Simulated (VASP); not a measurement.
# C (R-3m) in VASP: a series of runs

The runs below take C through single point, with r2SCAN.

Program: VASP 6.6.1. These are calculated values, not measurements. Logs are shortened: lines on timing, memory, paths and dates and some standing lists are left out, and cuts for length are marked.

### 1 The cell of the first run

Symmetry: R-3m, No. 166, trigonal system. Conventional cell: a = 2.522 Å, b = 2.522 Å, c = 37.067 Å, α = 90.00°, β = 90.00°, γ = 120.00°. Within 2.1 Å of C (site symmetry 3m) lie 4 C at 1.54 Å. Within 2.1 Å of C (site symmetry 3m) lie 5 C at 1.54 to 2.06 Å. C (site symmetry 3m) has 4 C at 1.54 Å within 2.1 Å. C (site symmetry 3m) has 4 C at 1.54 Å within 2.1 Å. Within 2.1 Å of C (site symmetry 3m) lie 4 C at 1.54 Å. C (site symmetry 3m) has 7 C at 1.54 to 2.12 Å within 2.2 Å.

### 2 Single point, r2SCAN (the part above a cut slid along it)

File POSCAR:

```
C
1.0
    1.7834000000     -1.7834000000      0.0000000000
    1.7834000000      0.0000000000     -1.7834000000
    8.3224144400      6.5391927800      6.5391927800
C
12
Direct
    0.5763868067      0.5763868067      0.2708666667
   -0.0347298600     -0.0347298600      0.1042000000
    0.1875034733      0.1875034733      0.4375333333
    0.4097368067      0.4097368067      0.7708666667
    0.7986201400      0.7986201400      0.6042000000
    0.0208534733      0.0208534733      0.9375333333
    0.5347243067      0.5347243067      0.3958666667
    0.9236076400      0.9236076400      0.2292000000
    0.1458409733      0.1458409733      0.5625333333
    0.3680743067      0.3680743067      0.8958666667
   -0.2430423600     -0.2430423600      0.7292000000
    0.3124909733      0.3124909733      0.0625333333
```

File INCAR.step1:

```
PREC     = Accurate       # precision mode
ENCUT    = 660            # plane-wave cutoff, eV
ISMEAR   = 0              # smearing method
SIGMA    = 0.05           # smearing width, eV
LREAL    = False          # projectors in reciprocal space
LASPH    = True           # aspherical terms in the spheres
NELM     = 120            # most SCF steps
NBANDS   = 36             # bands
GGA      = PE             # functional
ALGO     = Normal         # electronic algorithm
EDIFF    = 1E-5           # SCF threshold, eV
LWAVE    = True           # write WAVECAR
LCHARG   = False          # write CHGCAR
GGA_COMPAT= False
```

File INCAR.step2:

```
PREC     = Accurate       # precision mode
ENCUT    = 660            # plane-wave cutoff, eV
EDIFF    = 1E-6           # SCF threshold, eV
ISMEAR   = 0              # smearing method
SIGMA    = 0.05           # smearing width, eV
LREAL    = False          # projectors in reciprocal space
LASPH    = True           # aspherical terms in the spheres
NELM     = 120            # most SCF steps
ALGO     = Normal         # electronic algorithm
ISIF     = 2              # what is computed and relaxed
LWAVE    = False          # write WAVECAR
LCHARG   = False          # write CHGCAR
METAGGA  = R2SCAN         # meta-GGA
LMIXTAU  = True         
NBANDS   = 36             # bands
ISTART   = 1            
GGA_COMPAT= False
```

File KPOINTS:

```
regular mesh
0
Gamma
  10 10 2
```

Potentials or basis: VASP PAW PBE potentials, release 64 (C).

Run with:

```console
> cat potpaw_PBE.64/C/POTCAR > POTCAR
> cp INCAR.step1 INCAR
> mpirun -np 1 vasp_std > vasp.out
> cp INCAR.step2 INCAR
> mpirun -np 1 vasp_std > vasp.out
```

OUTCAR:

```text
PREC = Accurate
   ENCUT = 660
   EDIFF = 1E-6
   ISMEAR = 0
   LREAL = False
   LASPH = True
   NELM = 120
   ISIF = 2
   METAGGA = R2SCAN
   ISTART = 1

 ion  position               nearest neighbor table
   1  0.576  0.576  0.271-   8 1.54   7 1.54   8 1.54   8 1.54
   2  0.965  0.965  0.104-  12 1.54   8 1.54  12 1.54  12 1.54   6 2.06
   3  0.188  0.188  0.438-   7 1.54   7 1.54   9 1.54   7 1.54
   4  0.410  0.410  0.771-  11 1.54  10 1.54  11 1.54  11 1.54
   5  0.799  0.799  0.604-   9 1.54  11 1.54   9 1.54   9 1.54
   6  0.021  0.021  0.938-  10 1.54  10 1.54  10 1.54   2 2.06
   7  0.535  0.535  0.396-   3 1.54   3 1.54   1 1.54   3 1.54
   8  0.924  0.924  0.229-   1 1.54   2 1.54   1 1.54   1 1.54
   9  0.146  0.146  0.563-   5 1.54   3 1.54   5 1.54   5 1.54
  10  0.368  0.368  0.896-   6 1.54   6 1.54   4 1.54   6 1.54  12 2.06
  11  0.757  0.757  0.729-   4 1.54   5 1.54   4 1.54   4 1.54
  12  0.312  0.312  0.063-   2 1.54   2 1.54   2 1.54  10 2.06

  LATTYP: Found a trigonal (rhomboedric) cell.
 ALAT       =    12.4412485924
 COS(alpha) =     0.9794520407

  Lattice vectors:

 A1 = (   8.3224144400,   6.5391927800,   6.5391927800)
 A2 = (   6.5390144400,   8.3225927800,   6.5391927800)
 A3 = (   6.5390144400,   6.5391927800,   8.3225927800)

Analysis of symmetry for initial positions (statically):
=====================================================================
 Subroutine PRICEL returns:
 Original cell was already a primitive cell.

 Routine SETGRP: Setting up the symmetry group for a
 trigonal (rhombohedral) supercell.

 Subroutine GETGRP returns: Found  4 space group operations
 (whereof  2 operations were pure point group operations)
 out of a pool of 12 trial point group operations.

The static configuration has the point symmetry C_1h.
 The point group associated with its full space group is C_2h.

Analysis of symmetry for dynamics (positions and initial velocities):
=====================================================================
 Subroutine PRICEL returns:
 Original cell was already a primitive cell.

 Routine SETGRP: Setting up the symmetry group for a
 trigonal (rhombohedral) supercell.

 Subroutine GETGRP returns: Found  4 space group operations
 (whereof  2 operations were pure point group operations)
 out of a pool of 12 trial point group operations.

The dynamic configuration has the point symmetry C_1h.
 The point group associated with its full space group is C_2h.

 Subroutine INISYM returns: Found  4 space group operations
 (whereof  2 operations are pure point group operations),
 and found     1 'primitive' translations

----------------------------------------------------------------------------------------

                                     Primitive cell

  volume of cell :      68.0656

  direct lattice vectors                    reciprocal lattice vectors
     1.783400000 -1.783400000  0.000000000     0.171334716 -0.389391985  0.171334716
     1.783400000  0.000000000 -1.783400000     0.171334716  0.171334716 -0.389391985
     8.322414440  6.539192780  6.539192780     0.046727225  0.046727225  0.046727225

  length of vectors
     2.522108467  2.522108467 12.441248592     0.458625434  0.458625434  0.080933928

  position of ions in fractional coordinates (direct lattice)
     0.576386807  0.576386807  0.270866667
     0.965270140  0.965270140  0.104200000
     0.187503473  0.187503473  0.437533333
     0.409736807  0.409736807  0.770866667
     0.798620140  0.798620140  0.604200000
     0.020853473  0.020853473  0.937533333
     0.534724307  0.534724307  0.395866667
     0.923607640  0.923607640  0.229200000
     0.145840973  0.145840973  0.562533333
     0.368074307  0.368074307  0.895866667
     0.756957640  0.756957640  0.729200000
     0.312490973  0.312490973  0.062533333

  ion indices of the primitive-cell ions
   primitive index   ion index
                 1           1
                 2           2
                 3           3
                 4           4
                 5           5
                 6           6
[... 39 lines left out ...]
|                                                                             |
|        The reciprocal lattice is rhombohedral (trigonal),                   |
|        whereas your k-lattice is base-centered monoclinic.                  |
|                                                                             |
|     Results are often still useful ...                                      |
|                                                                             |
 -----------------------------------------------------------------------------

 WARNING: IBZKPT: internal override: KBLOWUP is changed to .FALSE.
      ... skipping the blow-up phase ...

 Subroutine IBZKPT returns following result:
 ===========================================

 Found     62 irreducible k-points:

 Following reciprocal coordinates:
            Coordinates               Weight
  0.000000  0.000000  0.000000      1.000000
  0.100000  0.000000  0.000000      4.000000
  0.200000  0.000000  0.000000      4.000000
  0.300000  0.000000 -0.000000      4.000000
  0.400000  0.000000 -0.000000      4.000000
  0.500000  0.000000 -0.000000      2.000000
[... 16 lines left out ...]
  0.300000  0.300000 -0.000000      2.000000
  0.400000  0.300000 -0.000000      4.000000
 [... further k-points ...]
   k-points           NKPTS =     62   k-points in BZ     NKDIM =     62   number of bands    NBANDS=     36
   number of dos      NEDOS =    301   number of ions     NIONS =     12
   total plane-waves  NPLWV =  62208
   dimension x,y,z NGX =    24 NGY =   24 NGZ =  108
   dimension x,y,z NGXF=    48 NGYF=   48 NGZF=  216
   ions per type =              12
   NGX,Y,Z   is equivalent  to a cutoff of  15.82, 15.82, 14.43 a.u.
   NGXF,Y,Z  is equivalent  to a cutoff of  31.64, 31.64, 28.86 a.u.
 SYSTEM =  unknown system
   PREC   = accura    normal or accurate (medium, high low for compatibility)
   ISTART =      1    job   : 0-new  1-cont  2-samecut
   ICHARG =      0    charge: 1-file 2-atom 10-const
   ISPIN  =      1    spin polarized calculation?
   LNONCOLLINEAR =      F non collinear calculations
   LSORBIT =      F    spin-orbit coupling
   LASPH  =      T    aspherical Exc in radial PAW
   ENCUT  =  660.0 eV  48.51 Ry    6.96 a.u.   5.28  5.28 26.06*2*pi/ulx,y,z
   NELM   =    120;   NELMIN=  2; NELMDL=  0     # of ELM steps
   EDIFF  = 0.1E-05   stopping-criterion for ELM
   LREAL  =      F    real-space projection
   EDIFFG = 0.1E-04   stopping-criterion for IOM
   NSW    =      0    number of steps for IOM
   IBRION =     -1    ionic relax: 0-MD 1-quasi-New 2-CG
   NFREE  =      0    steps in history (QN), initial steepest desc. (CG)
   ISIF   =      2    stress and relaxation
   ISYM   =      2    0-nonsym 1-usesym 2-fastsym
   POTIM  = 0.5000    time-step for ionic-motion
   TEBEG  =    0.0;   TEEND  =   0.0 temperature during run
   PSTRESS=    0.0 pullay stress
   NELECT =      48.0000    total number of electrons
   NUPDOWN=      -1.0000    fix difference up-down
   EMIN   =  10.00;   EMAX   =-10.00  energy-range for DOS
   EFERMI =   0.00;   METHOD = LEGACY
   ISMEAR =     0;   SIGMA  =   0.05  broadening in eV -4-tet -1-fermi 0-gaus
   EFERMI_NEDOS =   21; number of points for ismear=-14 and -15
   IALGO  =     38    algorithm
   IMIX   =      4    mixing-type and parameters
     AMIX     =   0.40;   BMIX     =  1.00
     AMIX_MAG =   1.60;   BMIX_MAG =  1.00
  volume/ion in A,a.u.               =       5.67        38.28
  Fermi-wavevector in a.u.,A,eV,Ry     =   1.457178  2.753668 28.890189  2.123369
  Thomas-Fermi vector in A             =   2.574010
   LORBIT       =      0    0 simple, 1 ext, 2 COOP (PROOUT), +10 PAW based schemes
   METAGGA = R2SCAN    functional components
   LHFCALC =     F    Hartree Fock is set to
   AEXX    =    0.0000 exact exchange contribution
   IVDW    =     0    specifies the selected vdW correction
   LEPSILON=     F    determine dielectric tensor
   LRPA    =     F    only Hartree local field effects (RPA)
 non-spin polarized calculation
 Gauss-broadening in eV      SIGMA  =   0.05
  energy-cutoff  :      660.00
  volume of cell :       68.07
 maximum number of plane-waves:      2649
 NGX is ok and might be reduce to    24

 number of electron      47.9999997 magnetization

 Free energy of the ion-electron system (eV)
  ---------------------------------------------------
  ext. energy  EPLUGINS =         0.00000000
  ---------------------------------------------------
  free energy    TOTEN  =      -111.63875492 eV

  energy without entropy =     -111.63736266  energy(sigma->0) =     -111.63805879

 E-fermi :  10.1286     XC(G=0): -14.2988

 val. band max:       10.0820353920   @ k =  -0.4000   0.2000   0.0000
 cond. band min:      10.1439339113   @ k =  -0.4000   0.2000   0.5000
 fundamental gap:      0.0618985193
 Fermi energy:        10.1286011123

 k-point     1 :       0.0000    0.0000    0.0000
  band No.  band energies     occupation
      1     -12.9838      2.00000
      2     -12.2324      2.00000
      3     -12.1180      2.00000
      4      -9.8710      2.00000
      5      -9.7738      2.00000
      6      -7.0359      2.00000
[... 925 lines left out ...]
     35      19.6544      0.00000
     36      20.1170      0.00000

 [... further k-points ...]

------------------------ aborting loop because EDIFF is reached ----------------------------------------

  FORCE on cell =-STRESS in cart. coord.  units (eV):
  Direction    XX          YY          ZZ          XY          YZ          ZX
  --------------------------------------------------------------------------------------
  -------------------------------------------------------------------------------------
  Total        2.8011667      2.8202444      2.8202444      6.0882675      6.1348388      6.0882675
  in kB       65.9359094     66.3849752     66.3849752    143.3100913    144.4063205    143.3100915
  external PRESSURE =      66.2352866 kB  Pullay stress =       0.0000000 kB

 VOLUME and BASIS-vectors are now :
 -----------------------------------------------------------------------------
  energy-cutoff  :      660.00
  volume of cell :       68.07
      direct lattice vectors                 reciprocal lattice vectors
     1.783400000 -1.783400000  0.000000000     0.171334716 -0.389391985  0.171334716
     1.783400000  0.000000000 -1.783400000     0.171334716  0.171334716 -0.389391985
     8.322414440  6.539192780  6.539192780     0.046727225  0.046727225  0.046727225

 POSITION                                       TOTAL-FORCE (eV/Angst)
 -----------------------------------------------------------------------------------
      4.31012      0.74332      0.74332        -0.163093     -0.157885     -0.157885
      4.31012     -1.04008     -1.04008         0.236750      0.239625      0.239625
      4.31012      2.52672      2.52672        -0.092319     -0.086885     -0.086885
      7.87692      4.31012      4.31012        -0.697152     -0.692407     -0.692407
      7.87692      2.52672      2.52672        -0.102272     -0.096725     -0.096725
      7.87692      6.09352      6.09352        -3.361658     -3.363990     -3.363990
      5.20182      1.63502      1.63502         0.102272      0.096725      0.096725
      5.20182     -0.14838     -0.14838         0.697152      0.692407      0.692407
      5.20182      3.41842      3.41842         0.092319      0.086885      0.086885
      8.76862      5.20182      5.20182        -0.236750     -0.239625     -0.239625
      8.76862      3.41842      3.41842         0.163093      0.157885      0.157885
      1.63502     -0.14838     -0.14838         3.361658      3.363990      3.363990
 -----------------------------------------------------------------------------------
    total drift:                               -0.000002     -0.000002     -0.000002

  FREE ENERGIE OF THE ION-ELECTRON SYSTEM (eV)
  ---------------------------------------------------
  free  energy   TOTEN  =      -111.6387549178 eV

  energy  without entropy=     -111.6373626586  energy(sigma->0) =     -111.63805879
```

It took 17 min on 1 thread of Oxide Virtual Turin-like, shared host; peak memory 0.29 GiB.

Results:

```
Free energy            : -111.6388 eV
Pressure               : 6.6 GPa
Largest force          : 5.825 eV/Å
Band gap on the k mesh : zero (bands 24 and 25 overlap by 0.65 eV)
```

Forces on the atoms (eV/Å):
```
C   -0.163 -0.158 -0.158
C    0.237  0.240  0.240
C   -0.092 -0.087 -0.087
C   -0.697 -0.692 -0.692
C   -0.102 -0.097 -0.097
C   -3.362 -3.364 -3.364
C    0.102  0.097  0.097
C    0.697  0.692  0.692
C    0.092  0.087  0.087
C   -0.237 -0.240 -0.240
C    0.163  0.158  0.158
C    3.362  3.364  3.364
```

Stress tensor (GPa, compression positive):
```
 6.59 14.33 14.33
14.33  6.64 14.44
14.33 14.44  6.64
```

Levels at points of the mesh, in eV from the Fermi level:
```tsv
k point	band 21	band 22	band 23	band 24	band 25	band 26	band 27	band 28
(0.00, 0.00, 0.00)	-0.82	-0.70	-0.70	0.40	5.12	5.70	5.70	6.40
(0.50, 0.00, 0.00)	-4.53	-3.84	-3.72	-0.33	-0.20	4.52	4.78	5.59
(0.50, 0.50, 0.00)	-4.55	-3.94	-3.42	-0.29	-0.25	4.43	5.12	5.13
(0.00, 0.00, 0.50)	-1.40	-0.60	-0.43	-0.43	5.53	5.72	5.72	6.22
(0.50, 0.00, 0.50)	-4.55	-3.94	-3.42	-0.30	-0.24	4.43	5.12	5.13
(0.50, 0.50, 0.50)	-4.53	-3.84	-3.72	-0.33	-0.20	4.52	4.78	5.59
```

Caveat: the cell differs from its parent crystal (the part above a cut slid along it); the cell stands under pressure; the PAW data sets were made with another functional, which shifts forces and pressure a little.

### 3 Single point, r2SCAN (the part above a cut slid along it)

File POSCAR:

```
C
1.0
    1.7834000000     -1.7834000000      0.0000000000
    1.7834000000      0.0000000000     -1.7834000000
    9.5115855600      5.9446072200      5.9446072200
C
12
Direct
    0.4860798600      0.4860798600      0.2708666667
   -0.0694701400     -0.0694701400      0.1042000000
    0.0416298600      0.0416298600      0.4375333333
    0.1527298600      0.1527298600      0.7708666667
    0.5971798600      0.5971798600      0.6042000000
   -0.2917201400     -0.2917201400      0.9375333333
    0.4027423600      0.4027423600      0.3958666667
    0.8471923600      0.8471923600      0.2292000000
   -0.0417076400     -0.0417076400      0.5625333333
    0.0693923600      0.0693923600      0.8958666667
   -0.4861576400     -0.4861576400      0.7292000000
    0.2916423600      0.2916423600      0.0625333333
```

File INCAR.step1:

```
ALGO     = Normal         # electronic algorithm
EDIFF    = 1E-5           # SCF threshold, eV
ENCUT    = 660            # plane-wave cutoff, eV
GGA      = PE             # functional
GGA_COMPAT= False        
ISMEAR   = 0              # smearing method
LASPH    = True           # aspherical terms in the spheres
LCHARG   = False          # write CHGCAR
LREAL    = False          # projectors in reciprocal space
LWAVE    = True           # write WAVECAR
NBANDS   = 36             # bands
NELM     = 120            # most SCF steps
PREC     = Accurate       # precision mode
SIGMA    = 0.05           # smearing width, eV
```

File INCAR.step2:

```
ALGO     = Normal         # electronic algorithm
EDIFF    = 1E-6           # SCF threshold, eV
ENCUT    = 660            # plane-wave cutoff, eV
GGA_COMPAT= False        
ISIF     = 2              # what is computed and relaxed
ISMEAR   = 0              # smearing method
ISTART   = 1            
LASPH    = True           # aspherical terms in the spheres
LCHARG   = False          # write CHGCAR
LMIXTAU  = True         
LREAL    = False          # projectors in reciprocal space
LWAVE    = False          # write WAVECAR
METAGGA  = R2SCAN         # meta-GGA
NBANDS   = 36             # bands
NELM     = 120            # most SCF steps
PREC     = Accurate       # precision mode
SIGMA    = 0.05           # smearing width, eV
```

File KPOINTS:

```
k-points
0
Gamma
  10 10 2
```

Potentials or basis: VASP PAW PBE potentials, release 64 (C).

Run with:

```console
> cat potpaw_PBE.64/C/POTCAR > POTCAR
> cp INCAR.step1 INCAR
> mpirun -np 1 vasp_std > vasp.out
> cp INCAR.step2 INCAR
> mpirun -np 1 vasp_std > vasp.out
```

Run time: 16 min. Hardware: 1 thread of Oxide Virtual Turin-like, shared host; peak memory 0.29 GiB.

It converged, with:

```
Free energy            : -113.9732 eV
Pressure               : -1.1 GPa
Largest force          : 3.748 eV/Å
Band gap on the k mesh : zero (bands 24 and 25 overlap by 0.66 eV)
```

Forces on the atoms (eV/Å):
```
C   -0.067 -0.062 -0.062
C    0.101  0.104  0.104
C   -0.071 -0.066 -0.066
C   -0.228 -0.224 -0.224
C   -0.084 -0.079 -0.079
C   -2.163 -2.164 -2.164
C    0.084  0.079  0.079
C    0.228  0.224  0.224
C    0.071  0.066  0.066
C   -0.101 -0.104 -0.104
C    0.067  0.062  0.062
C    2.163  2.164  2.164
```

Stress tensor (GPa, compression positive):
```
-1.15  9.28  9.28
 9.28 -1.13  9.36
 9.28  9.36 -1.13
```

Levels at points of the mesh, in eV from the Fermi level:
```tsv
k point	band 20	band 21	band 22	band 23	band 24	band 25	band 26	band 27	band 28	band 29
(0.00, 0.00, 0.00)	-0.75	-0.75	-0.30	-0.30	0.62	5.22	6.16	6.16	6.17	6.17
(0.50, 0.00, 0.00)	-4.27	-4.19	-3.96	-3.03	-2.71	1.94	5.03	5.44	5.74	6.35
(0.50, 0.50, 0.00)	-4.27	-4.19	-3.96	-3.03	-2.70	1.94	5.03	5.44	5.74	6.35
(0.00, 0.00, 0.50)	-0.81	-0.80	-0.36	-0.26	-0.26	5.70	5.76	5.76	6.69	7.02
(0.50, 0.00, 0.50)	-5.13	-3.88	-3.41	-3.38	-2.49	1.90	5.10	5.11	5.87	6.46
(0.50, 0.50, 0.50)	-5.13	-3.88	-3.41	-3.38	-2.49	1.90	5.10	5.11	5.87	6.46
```

Caveat: the cell differs from its parent crystal (the part above a cut slid along it); the PAW data sets were made with another functional, which shifts forces and pressure a little.

The gap in the log of VASP goes by the Fermi energy; the results here count the filled bands.